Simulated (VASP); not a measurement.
# B (P-4m2) in VASP: settings compared

The runs below take B through relaxation of cell and atoms, single point, with PBE, revPBE.

All numbers are computed with VASP 6.6.1; they aren't measurements. Logs are shortened: lines on timing, memory, paths and dates and some standing lists are left out, and cuts for length are marked.

**1. The cell of the first run**

Symmetry: P-4m2, No. 115, tetragonal system. Conventional cell: a = 3.322 Å, b = 3.322 Å, c = 4.285 Å, α = 90.00°, β = 90.00°, γ = 90.00°. B (site symmetry m) has 5 B at 1.66 to 1.79 Å within 2.2 Å. B (site symmetry -4m2) has 4 B at 1.69 Å within 2.2 Å.

The cell was generated, and may not be a known phase.

**2. Relaxation of cell and atoms, PBE**

Input file INCAR:

```
ALGO = Normal ; EDIFF = 1E-7
EDIFFG = -0.04 ; ENCUT = 500
GGA = PE ; GGA_COMPAT = F
IBRION = 2 ; ISIF = 3
ISMEAR = 0 ; LASPH = T
LCHARG = F ; LREAL = F
LWAVE = F ; NELM = 120
NELMIN = 4 ; NSW = 90
PREC = Accurate ; SIGMA = 0.1
```

Input file KPOINTS:

```
k-points
0
Gamma
  6 6 4
```

Input file POSCAR:

```
B
1.0
    3.3222750856      0.0000000000      0.0000000000
    0.0000000000      3.3222750856      0.0000000000
    0.0000000000      0.0000000000      4.2849564529
B
5
Direct
    0.0000000000      0.2507438697      0.6570552183
    0.2507438697      0.0000000000      0.3429447817
    0.7492561303      0.0000000000      0.3429447817
    0.0000000000      0.7492561303      0.6570552183
    0.0000000000      0.0000000000      0.0000000000
```

Potentials or basis: VASP PAW PBE potentials, release 64 (B).

On the command line:

```sh
cat potpaw_PBE.64/B/POTCAR > POTCAR
mpirun -np 1 vasp_std > vasp.out
```

OUTCAR:

```text
EDIFF = 1E-7
   EDIFFG = -0.04
   ENCUT = 500
   GGA = PE
   IBRION = 2
   ISIF = 3
   ISMEAR = 0
   LASPH = T
   LREAL = F
   NELM = 120
   NELMIN = 4
   NSW = 90
   PREC = Accurate

 ion  position               nearest neighbor table
   1  0.000  0.251  0.657-   4 1.66   4 1.67   5 1.69   3 1.79   2 1.79
   2  0.251  0.000  0.343-   3 1.66   3 1.67   5 1.69   1 1.79   4 1.79
   3  0.749  0.000  0.343-   2 1.66   2 1.67   5 1.69   4 1.79   1 1.79
   4  0.000  0.749  0.657-   1 1.66   1 1.67   5 1.69   3 1.79   2 1.79
   5  0.000  0.000  0.000-   1 1.69   2 1.69   3 1.69   4 1.69

  LATTYP: Found a simple tetragonal cell.
 ALAT       =     3.3222750856
 C/A-ratio  =     1.2897657005

  Lattice vectors:

 A1 = (   3.3222750856,   0.0000000000,   0.0000000000)
 A2 = (   0.0000000000,   3.3222750856,   0.0000000000)
 A3 = (   0.0000000000,   0.0000000000,   4.2849564529)

Analysis of symmetry for initial positions (statically):
=====================================================================
 Subroutine PRICEL returns:
 Original cell was already a primitive cell.

 Routine SETGRP: Setting up the symmetry group for a
 simple tetragonal supercell.

 Subroutine GETGRP returns: Found  8 space group operations
 (whereof  8 operations were pure point group operations)
 out of a pool of 16 trial point group operations.

The static configuration has the point symmetry D_2d.

Analysis of symmetry for dynamics (positions and initial velocities):
=====================================================================
 Subroutine PRICEL returns:
 Original cell was already a primitive cell.

 Routine SETGRP: Setting up the symmetry group for a
 simple tetragonal supercell.

 Subroutine GETGRP returns: Found  8 space group operations
 (whereof  8 operations were pure point group operations)
 out of a pool of 16 trial point group operations.

The dynamic configuration has the point symmetry D_2d.

 Subroutine INISYM returns: Found  8 space group operations
 (whereof  8 operations are pure point group operations),
 and found     1 'primitive' translations

----------------------------------------------------------------------------------------

                                     Primitive cell

  volume of cell :      47.2953

  direct lattice vectors                    reciprocal lattice vectors
     3.322275086  0.000000000  0.000000000     0.300998555  0.000000000  0.000000000
     0.000000000  3.322275086  0.000000000     0.000000000  0.300998555  0.000000000
     0.000000000  0.000000000  4.284956453     0.000000000  0.000000000  0.233374600

  length of vectors
     3.322275086  3.322275086  4.284956453     0.300998555  0.300998555  0.233374600

  position of ions in fractional coordinates (direct lattice)
     0.000000000  0.250743870  0.657055218
     0.250743870  0.000000000  0.342944782
     0.749256130  0.000000000  0.342944782
     0.000000000  0.749256130  0.657055218
     0.000000000  0.000000000  0.000000000

  ion indices of the primitive-cell ions
   primitive index   ion index
                 1           1
                 2           2
                 3           3
                 4           4
                 5           5

----------------------------------------------------------------------------------------

 KPOINTS: k-points

Automatic generation of k-mesh.
 Grid dimensions read from file:
 generate k-points for:    6    6    4

 Generating k-lattice:

  Cartesian coordinates                     Fractional coordinates (reciprocal lattice)
     0.050166426  0.000000000  0.000000000     0.166666667  0.000000000  0.000000000
     0.000000000  0.050166426  0.000000000     0.000000000  0.166666667  0.000000000
     0.000000000  0.000000000  0.058343650     0.000000000  0.000000000  0.250000000

  Length of vectors
     0.050166426  0.050166426  0.058343650

  Shift w.r.t. Gamma in fractional coordinates (k-lattice)
     0.000000000  0.000000000  0.000000000

 Subroutine IBZKPT returns following result:
 ===========================================

 Found     30 irreducible k-points:

 Following reciprocal coordinates:
            Coordinates               Weight
  0.000000  0.000000  0.000000      1.000000
  0.166667  0.000000  0.000000      4.000000
  0.333333  0.000000  0.000000      4.000000
  0.500000  0.000000  0.000000      2.000000
  0.166667  0.166667  0.000000      4.000000
  0.333333  0.166667  0.000000      8.000000
[... 16 lines left out ...]
  0.333333  0.000000  0.500000      4.000000
  0.500000  0.000000  0.500000      2.000000
 [... further k-points ...]
   k-points           NKPTS =     30   k-points in BZ     NKDIM =     30   number of bands    NBANDS=     11
   number of dos      NEDOS =    301   number of ions     NIONS =      5
   total plane-waves  NPLWV =  18432
   dimension x,y,z NGX =    24 NGY =   24 NGZ =   32
   dimension x,y,z NGXF=    48 NGYF=   48 NGZF=   64
   ions per type =               5
   NGX,Y,Z   is equivalent  to a cutoff of  12.01, 12.01, 12.42 a.u.
   NGXF,Y,Z  is equivalent  to a cutoff of  24.02, 24.02, 24.83 a.u.
 SYSTEM =  unknown system
   PREC   = accura    normal or accurate (medium, high low for compatibility)
   ISTART =      0    job   : 0-new  1-cont  2-samecut
   ICHARG =      2    charge: 1-file 2-atom 10-const
   ISPIN  =      1    spin polarized calculation?
   LNONCOLLINEAR =      F non collinear calculations
   LSORBIT =      F    spin-orbit coupling
   LASPH  =      T    aspherical Exc in radial PAW
   ENCUT  =  500.0 eV  36.75 Ry    6.06 a.u.   6.06  6.06  7.81*2*pi/ulx,y,z
   NELM   =    120;   NELMIN=  4; NELMDL= -5     # of ELM steps
   EDIFF  = 0.1E-06   stopping-criterion for ELM
   LREAL  =      F    real-space projection
   EDIFFG = -.4E-01   stopping-criterion for IOM
   NSW    =     90    number of steps for IOM
   IBRION =      2    ionic relax: 0-MD 1-quasi-New 2-CG
   NFREE  =      1    steps in history (QN), initial steepest desc. (CG)
   ISIF   =      3    stress and relaxation
   ISYM   =      2    0-nonsym 1-usesym 2-fastsym
   POTIM  = 0.5000    time-step for ionic-motion
   TEBEG  =    0.0;   TEEND  =   0.0 temperature during run
   PSTRESS=    0.0 pullay stress
   NELECT =      15.0000    total number of electrons
   NUPDOWN=      -1.0000    fix difference up-down
   EMIN   =  10.00;   EMAX   =-10.00  energy-range for DOS
   EFERMI =   0.00;   METHOD = LEGACY
   ISMEAR =     0;   SIGMA  =   0.10  broadening in eV -4-tet -1-fermi 0-gaus
   EFERMI_NEDOS =   21; number of points for ismear=-14 and -15
   IALGO  =     38    algorithm
   IMIX   =      4    mixing-type and parameters
     AMIX     =   0.40;   BMIX     =  1.00
     AMIX_MAG =   1.60;   BMIX_MAG =  1.00
  volume/ion in A,a.u.               =       9.46        63.83
  Fermi-wavevector in a.u.,A,eV,Ry     =   1.116433  2.109753 16.958614  1.246423
  Thomas-Fermi vector in A             =   2.253047
   LORBIT       =      0    0 simple, 1 ext, 2 COOP (PROOUT), +10 PAW based schemes
   GGA     = PE    functional components
   LHFCALC =     F    Hartree Fock is set to
   AEXX    =    0.0000 exact exchange contribution
   IVDW    =     0    specifies the selected vdW correction
   LEPSILON=     F    determine dielectric tensor
   LRPA    =     F    only Hartree local field effects (RPA)
 conjugate gradient relaxation of ions
 non-spin polarized calculation
 Gauss-broadening in eV      SIGMA  =   0.10
  energy-cutoff  :      500.00
  volume of cell :       47.30
 maximum number of plane-waves:      1232
   NGX = 13   NGY = 13   NGZ = 15

--------------------------------------- Ionic step        1  -------------------------------------------

 number of electron      15.0000000 magnetization

 Free energy of the ion-electron system (eV)
  ---------------------------------------------------
  ext. energy  EPLUGINS =         0.00000000
  ---------------------------------------------------
  free energy    TOTEN  =       -30.55876138 eV

  energy without entropy =      -30.55000778  energy(sigma->0) =      -30.55438458

------------------------ aborting loop because EDIFF is reached ----------------------------------------

  FORCE on cell =-STRESS in cart. coord.  units (eV):
  Direction    XX          YY          ZZ          XY          YZ          ZX
  --------------------------------------------------------------------------------------
  -------------------------------------------------------------------------------------
  Total       -0.2637750     -0.2637750      0.7268287      0.0000000      0.0000000      0.0000000
  in kB       -8.9356612     -8.9356612     24.6220972      0.0000000      0.0000000      0.0000000
  external PRESSURE =       2.2502583 kB  Pullay stress =       0.0000000 kB
[... 141 lines left out ...]
  energy  without entropy=      -30.5552322476  energy(sigma->0) =      -30.55993302

--------------------------------------- Ionic step        5  -------------------------------------------

 number of electron      15.0000000 magnetization

 Free energy of the ion-electron system (eV)
  ---------------------------------------------------
  ext. energy  EPLUGINS =         0.00000000
  ---------------------------------------------------
  free energy    TOTEN  =       -30.56618732 eV

  energy without entropy =      -30.55673201  energy(sigma->0) =      -30.56145967

 E-fermi :   3.8999     XC(G=0): -10.2111

 val. band max:        3.8913241253   @ k =   0.1667   0.0000   0.0000
 cond. band min:       3.9257168732   @ k =   0.5000   0.1667   0.2500
 fundamental gap:      0.0343927479
 Fermi energy:         3.8999330422

 k-point     1 :       0.0000    0.0000    0.0000
  band No.  band energies     occupation
      1     -11.1126      2.00000
      2      -5.3282      2.00000
      3      -4.4765      2.00000
      4      -1.6898      2.00000
      5      -0.7700      2.00000
      6       0.5753      2.00000
      7       0.5753      2.00000
      8       4.8359      0.00000
      9       4.8359      0.00000
     10       9.6132      0.00000
     11      11.2708      0.00000
[... 309 lines left out ...]
 k-point    24 :       0.5000    0.0000    0.5000
  band No.  band energies     occupation
      1      -9.6856      2.00000
      2      -7.1016      2.00000
      3      -4.7372      2.00000
      4      -2.1652      2.00000
      5      -0.8734      2.00000
      6      -0.1021      2.00000
      7       2.4332      2.00000
      8       4.6877      0.00000
      9       5.5714      0.00000
     10       7.3832      0.00000
     11       8.5095      0.00000

 [... further k-points ...]

------------------------ aborting loop because EDIFF is reached ----------------------------------------

  FORCE on cell =-STRESS in cart. coord.  units (eV):
  Direction    XX          YY          ZZ          XY          YZ          ZX
  --------------------------------------------------------------------------------------
  -------------------------------------------------------------------------------------
  Total       -0.0811838     -0.0811838     -0.0997613      0.0000000      0.0000000      0.0000000
  in kB       -2.7520641     -2.7520641     -3.3818260      0.0000000      0.0000000      0.0000000
  external PRESSURE =      -2.9619848 kB  Pullay stress =       0.0000000 kB
[... 20 lines left out ...]
  FREE ENERGIE OF THE ION-ELECTRON SYSTEM (eV)
  ---------------------------------------------------
  free  energy   TOTEN  =       -30.5661873246 eV

  energy  without entropy=      -30.5567320089  energy(sigma->0) =      -30.56145967

 reached required accuracy - stopping structural energy minimisation
```

It took 28 s on 1 thread of Intel Xeon 8481C, shared host; peak memory 0.15 GiB.

Results:

| Quantity | Value |
| --- | --- |
| Free energy | -30.5662 eV |
| Relaxed volume | 9.45 Å³/atom |
| Relaxed cell | a = 3.312 Å, b = 3.312 Å, c = 4.309 Å, α = 90.00°, β = 90.00°, γ = 90.00° |
| Space group after relaxing (to 0.1 Å) | P-4m2 (No. 115) |
| Energy gained by relaxing | 1.5 meV/atom |
| Ionic steps | 5 |
| Pressure after relaxing | -0.3 GPa |
| Largest force after relaxing | 0.020 eV/Å |
| Band gap on the k mesh | zero (an odd number of electrons rules out a gap without spin polarisation) |

Forces on the atoms (eV/Å):
```
B    0.000  0.020  0.003
B    0.020  0.000 -0.003
B   -0.020  0.000 -0.003
B    0.000 -0.020  0.003
B    0.000  0.000  0.000
```

The path:
```tsv
step	energy change (eV)	largest force (eV/Å)	pressure (GPa)	volume (Å³)
1	0.0000	0.2319	0.23	47.30
2	-0.0058	0.1926	-0.89	47.38
3	-0.0064	0.1400	-0.64	47.36
4	-0.0059	0.2158	0.14	47.14
5	-0.0074	0.0200	-0.30	47.26
```

Final structure:
```xyz
5
Lattice="3.3120 0.0000 0.0000 0.0000 3.3120 0.0000 0.0000 0.0000 4.3087" Properties=species:S:1:pos:R:3 pbc="T T T"
B     0.0000    0.8300    2.8416
B     0.8300    0.0000    1.4671
B     2.4820    0.0000    1.4671
B     0.0000    2.4820    2.8416
B     0.0000    0.0000    0.0000
```

Caveat: the k points lie up to 0.36 Å⁻¹ apart in the final cell, too coarse for converged energies and pressures of a metal; an odd number of electrons without spin polarisation forces a metal; a magnetic or distorted state may lie lower.

[end of part 1 of 3]

The gap in the log of VASP goes by the Fermi energy; the results here count the filled bands.